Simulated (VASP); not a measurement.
Runs of VASP 6.6.1 on Hf. The structure is that of space group P6_3/mmc (No. 194), or close to it. The cells are those of the table. 

```csv
cell,k mesh,cutoff (eV),gap on the mesh (eV),pressure (GPa)
"a = 3.231, b = 3.231, c = 5.264 Å, angles 90.0, 90.0, 120.0°, 2 atoms",15 × 15 × 8,500,none,(a)
"a = 3.127, b = 3.127, c = 4.950 Å, angles 90.0, 90.0, 120.0°, 2 atoms",18 × 18 × 8,520,none,3.3
"a = 3.341, b = 3.341, c = 4.831 Å, angles 90.0, 90.0, 120.0°, 2 atoms",12 × 12 × 8,500,none,-7.5
"a = 3.159, b = 3.159, c = 5.000 Å, angles 90.0, 90.0, 120.0°, 2 atoms",18 × 18 × 8,520,none,-0.4
```

Alike in all rows: task single point; level PBEsol; potentials or basis VASP PAW PBE potentials, release 64 (Hf_pv); no spin polarisation; smearing gaussian 0.1 eV.

Fill in the values left out.

(a) -9.7.

Caveats: the PAW data sets were made with another functional, which shifts forces and pressure a little; spin-orbit coupling is left out, which moves the levels of the heavy elements; the cell stands under tension (at least some runs); the cell stands under pressure (at least some runs); the stress differs along the axes, from -11 to -1 GPa (at least some runs).

A k mesh can miss the band edges, and the runs leave out spin-orbit coupling on Hf.

A gap of «none» marks levels without a gap at the run's occupations.

Run times: 4 timed runs behind this (PBEsol single point; inputs of 2 atoms) took 35 to 85 s of wall time each, on one MPI rank of Intel Xeon 6975P-C (Granite Rapids) or Intel Xeon 8481C. Launch command: `mpirun -np 1 vasp_std > vasp.out`. The hosts were shared with other jobs.
